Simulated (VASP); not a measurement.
# Ru (Fm-3m) in VASP: relaxation of cell and atoms with r2SCAN

Aim: the relaxation of cell and atoms of Ru with r2SCAN.

Everything below comes from runs of VASP 6.6.1. Logs are shortened: lines on timing, memory, paths and dates and some standing lists are left out, and cuts for length are marked.

## (1) The cell of the first run

Symmetry: Fm-3m, No. 225, cubic system. The conventional cell has a = 3.781 Å, b = 3.781 Å, c = 3.781 Å, α = 90.00°, β = 90.00°, γ = 90.00°. Ru (site symmetry m-3m) has 12 Ru at 2.67 Å within 3.5 Å.

This isn't the form of Ru at room conditions, which is hcp.

## (2) Relaxation of cell and atoms, r2SCAN

The input, POSCAR:

```
Ru
1.0
    0.0000000000      1.8904758735      1.8904758735
    1.8904758735      0.0000000000      1.8904758735
    1.8904758735      1.8904758735      0.0000000000
Ru
1
Direct
    0.0000000000      0.0000000000      0.0000000000
```

The input, INCAR.step1:

```
SYSTEM = Ru
PREC = Accurate
ENCUT = 600
ISMEAR = 0
SIGMA = 0.1
LREAL = .FALSE.
LASPH = .TRUE.
NELM = 80
GGA = PE
ALGO = Normal
EDIFF = 1E-4
LWAVE = .TRUE.
LCHARG = .FALSE.
```

The input, INCAR.step2:

```
SYSTEM = Ru
PREC = Accurate
ENCUT = 600
EDIFF = 1E-6
ISMEAR = 0
SIGMA = 0.1
LREAL = .FALSE.
LASPH = .TRUE.
NELM = 80
ALGO = Normal
ISIF = 3
LWAVE = .FALSE.
LCHARG = .FALSE.
METAGGA = R2SCAN
LMIXTAU = .TRUE.
IBRION = 2
NSW = 80
EDIFFG = -0.01
ISTART = 1
```

The input, KPOINTS:

```
regular mesh
0
G
  18 18 18
  0 0 0
```

Potentials or basis: VASP PAW PBE potentials, release 64 (Ru_pv).

Launch:

```sh
cat potpaw_PBE.64/Ru_pv/POTCAR > POTCAR
cp INCAR.step1 INCAR
mpirun -np 1 vasp_std > vasp.out
cp INCAR.step2 INCAR
mpirun -np 1 vasp_std > vasp.out
```

OUTCAR:

```text
SYSTEM = Ru
   PREC = Accurate
   ENCUT = 600
   EDIFF = 1E-6
   ISMEAR = 0
   LREAL = .FALSE.
   LASPH = .TRUE.
   NELM = 80
   ISIF = 3
   METAGGA = R2SCAN
   IBRION = 2
   NSW = 80
   EDIFFG = -0.01
   ISTART = 1

 ion  position               nearest neighbor table
   1  0.000  0.000  0.000-

  LATTYP: Found a face centered cubic cell.
 ALAT       =     3.7809517470

  Lattice vectors:

 A1 = (   0.0000000000,   1.8904758735,   1.8904758735)
 A2 = (   1.8904758735,   0.0000000000,   1.8904758735)
 A3 = (   1.8904758735,   1.8904758735,   0.0000000000)

Analysis of symmetry for initial positions (statically):
=====================================================================
 Subroutine PRICEL returns:
 Original cell was already a primitive cell.

 Routine SETGRP: Setting up the symmetry group for a
 face centered cubic supercell.

 Subroutine GETGRP returns: Found 48 space group operations
 (whereof 48 operations were pure point group operations)
 out of a pool of 48 trial point group operations.

The static configuration has the point symmetry O_h .

Analysis of symmetry for dynamics (positions and initial velocities):
=====================================================================
 Subroutine PRICEL returns:
 Original cell was already a primitive cell.

 Routine SETGRP: Setting up the symmetry group for a
 face centered cubic supercell.

 Subroutine GETGRP returns: Found 48 space group operations
 (whereof 48 operations were pure point group operations)
 out of a pool of 48 trial point group operations.

The dynamic configuration has the point symmetry O_h .

 Subroutine INISYM returns: Found 48 space group operations
 (whereof 48 operations are pure point group operations),
 and found     1 'primitive' translations

----------------------------------------------------------------------------------------

                                     Primitive cell

  volume of cell :      13.5127

  direct lattice vectors                    reciprocal lattice vectors
     0.000000000  1.890475874  1.890475874    -0.264483672  0.264483672  0.264483672
     1.890475874  0.000000000  1.890475874     0.264483672 -0.264483672  0.264483672
     1.890475874  1.890475874  0.000000000     0.264483672  0.264483672 -0.264483672

  length of vectors
     2.673536620  2.673536620  2.673536620     0.458099157  0.458099157  0.458099157

  position of ions in fractional coordinates (direct lattice)
     0.000000000  0.000000000  0.000000000

  ion indices of the primitive-cell ions
   primitive index   ion index
                 1           1

----------------------------------------------------------------------------------------

 KPOINTS: regular mesh

Automatic generation of k-mesh.
 Grid dimensions read from file:
 generate k-points for:   18   18   18

 Generating k-lattice:

  Cartesian coordinates                     Fractional coordinates (reciprocal lattice)
    -0.014693537  0.014693537  0.014693537     0.055555556  0.000000000  0.000000000
     0.014693537 -0.014693537  0.014693537     0.000000000  0.055555556  0.000000000
     0.014693537  0.014693537 -0.014693537     0.000000000  0.000000000  0.055555556

  Length of vectors
     0.025449953  0.025449953  0.025449953

  Shift w.r.t. Gamma in fractional coordinates (k-lattice)
     0.000000000  0.000000000  0.000000000

 Subroutine IBZKPT returns following result:
 ===========================================

 Found    195 irreducible k-points:

 Following reciprocal coordinates:
            Coordinates               Weight
  0.000000  0.000000  0.000000      1.000000
  0.055556  0.000000  0.000000      8.000000
  0.111111  0.000000  0.000000      8.000000
  0.166667  0.000000  0.000000      8.000000
  0.222222  0.000000  0.000000      8.000000
  0.277778  0.000000  0.000000      8.000000
[... 16 lines left out ...]
 -0.277778  0.055556  0.000000     24.000000
 -0.222222  0.055556  0.000000     24.000000
 [... further k-points ...]
   k-points           NKPTS =    195   k-points in BZ     NKDIM =    195   number of bands    NBANDS=     11
   number of dos      NEDOS =    301   number of ions     NIONS =      1
   total plane-waves  NPLWV =  13824
   dimension x,y,z NGX =    24 NGY =   24 NGZ =   24
   dimension x,y,z NGXF=    48 NGYF=   48 NGZF=   48
   ions per type =               1
   NGX,Y,Z   is equivalent  to a cutoff of  14.92, 14.92, 14.92 a.u.
   NGXF,Y,Z  is equivalent  to a cutoff of  29.85, 29.85, 29.85 a.u.
 SYSTEM =  Ru
   PREC   = accura    normal or accurate (medium, high low for compatibility)
   ISTART =      1    job   : 0-new  1-cont  2-samecut
   ICHARG =      0    charge: 1-file 2-atom 10-const
   ISPIN  =      1    spin polarized calculation?
   LNONCOLLINEAR =      F non collinear calculations
   LSORBIT =      F    spin-orbit coupling
   LASPH  =      T    aspherical Exc in radial PAW
   ENCUT  =  600.0 eV  44.10 Ry    6.64 a.u.   5.34  5.34  5.34*2*pi/ulx,y,z
   NELM   =     80;   NELMIN=  2; NELMDL=  0     # of ELM steps
   EDIFF  = 0.1E-05   stopping-criterion for ELM
   LREAL  =      F    real-space projection
   EDIFFG = -.1E-01   stopping-criterion for IOM
   NSW    =     80    number of steps for IOM
   IBRION =      2    ionic relax: 0-MD 1-quasi-New 2-CG
   NFREE  =      1    steps in history (QN), initial steepest desc. (CG)
   ISIF   =      3    stress and relaxation
   ISYM   =      2    0-nonsym 1-usesym 2-fastsym
   POTIM  = 0.5000    time-step for ionic-motion
   TEBEG  =    0.0;   TEEND  =   0.0 temperature during run
   PSTRESS=    0.0 pullay stress
   NELECT =      14.0000    total number of electrons
   NUPDOWN=      -1.0000    fix difference up-down
   EMIN   =  10.00;   EMAX   =-10.00  energy-range for DOS
   EFERMI =   0.00;   METHOD = LEGACY
   ISMEAR =     0;   SIGMA  =   0.10  broadening in eV -4-tet -1-fermi 0-gaus
   EFERMI_NEDOS =   21; number of points for ismear=-14 and -15
   IALGO  =     38    algorithm
   IMIX   =      4    mixing-type and parameters
     AMIX     =   0.40;   BMIX     =  1.00
     AMIX_MAG =   1.60;   BMIX_MAG =  1.00
  volume/ion in A,a.u.               =      13.51        91.19
  Fermi-wavevector in a.u.,A,eV,Ry     =   1.656544  3.130415 37.336275  2.744139
  Thomas-Fermi vector in A             =   2.744451
   LORBIT       =      0    0 simple, 1 ext, 2 COOP (PROOUT), +10 PAW based schemes
   METAGGA = R2SCAN    functional components
   LHFCALC =     F    Hartree Fock is set to
   AEXX    =    0.0000 exact exchange contribution
   IVDW    =     0    specifies the selected vdW correction
   LEPSILON=     F    determine dielectric tensor
   LRPA    =     F    only Hartree local field effects (RPA)
 conjugate gradient relaxation of ions
 non-spin polarized calculation
 Gauss-broadening in eV      SIGMA  =   0.10
  energy-cutoff  :      600.00
  volume of cell :       13.51
 maximum number of plane-waves:       465
 NGX is ok and might be reduce to    24
   NGX = 11   NGY = 11   NGZ = 11

--------------------------------------- Ionic step        1  -------------------------------------------

 number of electron      14.0000002 magnetization

 Free energy of the ion-electron system (eV)
  ---------------------------------------------------
  ext. energy  EPLUGINS =         0.00000000
  ---------------------------------------------------
  free energy    TOTEN  =       -25.30806777 eV

  energy without entropy =      -25.30340596  energy(sigma->0) =      -25.30573686

------------------------ aborting loop because EDIFF is reached ----------------------------------------

  FORCE on cell =-STRESS in cart. coord.  units (eV):
  Direction    XX          YY          ZZ          XY          YZ          ZX
  --------------------------------------------------------------------------------------
  -------------------------------------------------------------------------------------
  Total        0.2037387      0.2037387      0.2037387     -0.0000000     -0.0000000      0.0000000
  in kB       24.1568727     24.1568727     24.1568727     -0.0000000     -0.0000000      0.0000000
  external PRESSURE =      24.1568727 kB  Pullay stress =       0.0000000 kB
[... 55 lines left out ...]
  energy  without entropy=      -25.2970337000  energy(sigma->0) =      -25.29953212

--------------------------------------- Ionic step        3  -------------------------------------------

 number of electron      14.0000002 magnetization

 Free energy of the ion-electron system (eV)
  ---------------------------------------------------
  ext. energy  EPLUGINS =         0.00000000
  ---------------------------------------------------
  free energy    TOTEN  =       -25.30880799 eV

  energy without entropy =      -25.30406419  energy(sigma->0) =      -25.30643609

 E-fermi :  12.5501     XC(G=0): -15.3844

 val. band max:       12.5413194647   @ k =   0.3333   0.2778   0.0000
 cond. band min:      12.5547329983   @ k =   0.1667   0.0556   0.0000
 fundamental gap:      0.0134135336
 Fermi energy:        12.5501355404

 k-point     1 :       0.0000    0.0000    0.0000
  band No.  band energies     occupation
      1     -31.1755      2.00000
      2     -31.1755      2.00000
      3     -31.1755      2.00000
      4       4.3453      2.00000
      5       9.9197      2.00000
      6       9.9197      2.00000
      7       9.9197      2.00000
      8      12.4509      1.83950
      9      12.4509      1.83950
     10      21.1255      0.00000
     11      28.3119      0.00000
[... 309 lines left out ...]
 k-point    24 :      -0.2222    0.0556    0.0000
  band No.  band energies     occupation
      1     -31.7318      2.00000
      2     -31.2860      2.00000
      3     -31.2359      2.00000
      4       6.3328      2.00000
      5       9.4256      2.00000
      6      10.3583      2.00000
      7      10.4330      2.00000
      8      12.1826      2.00000
      9      13.0253      0.00000
     10      21.1256      0.00000
     11      28.8640      0.00000

 [... further k-points ...]
[... 5 lines left out ...]
  --------------------------------------------------------------------------------------
  -------------------------------------------------------------------------------------
  Total        0.0006180      0.0006180      0.0006180      0.0000000      0.0000000      0.0000000
  in kB        0.0727498      0.0727498      0.0727498      0.0000000      0.0000000      0.0000000
  external PRESSURE =       0.0727498 kB  Pullay stress =       0.0000000 kB
[... 16 lines left out ...]
  FREE ENERGIE OF THE ION-ELECTRON SYSTEM (eV)
  ---------------------------------------------------
  free  energy   TOTEN  =       -25.3088079907 eV

  energy  without entropy=      -25.3040641910  energy(sigma->0) =      -25.30643609

 reached required accuracy - stopping structural energy minimisation
```

It took 1.9 min on 1 thread of Intel Xeon 6975P-C (Granite Rapids), shared host; peak memory 0.18 GiB.

Results:

```yaml
Free_energy: -25.3088 eV
Relaxed_volume: 13.61 Å³/atom
Relaxed_cell: a = 2.680 Å, b = 2.680 Å, c = 2.680 Å, α = 60.00°, β = 60.00°, γ = 60.00°
Space_group_after_relaxing_to_0.1_Å: Fm-3m (No. 225)
Energy_gained_by_relaxing: 0.7 meV/atom
Ionic_steps: 3
Pressure_after_relaxing: 0.0 GPa
Band_gap_on_the_k_mesh: zero (bands 7 and 8 overlap by 3.58 eV)
```

The path:
| step | energy change (eV) | largest force (eV/Å) | pressure (GPa) | volume (Å³) |
| --- | --- | --- | --- | --- |
| 1 | 0.0000 | 0.0000 | 2.42 | 13.51 |
| 2 | 0.0060 | 0.0000 | -6.97 | 13.92 |
| 3 | -0.0007 | 0.0000 | 0.01 | 13.61 |

Final structure:
```
CELL_PARAMETERS angstrom
0.00000 1.89506 1.89506
1.89506 0.00000 1.89506
1.89506 1.89506 0.00000
ATOMIC_POSITIONS crystal
Ru 0.00000 0.00000 0.00000
```

Caveat: an empty level that is flat over the whole mesh marks a ghost state of the potentials, not a band; the PAW data sets were made with another functional, which shifts forces and pressure a little. Zero-point motion and thermal expansion aren't in these numbers.
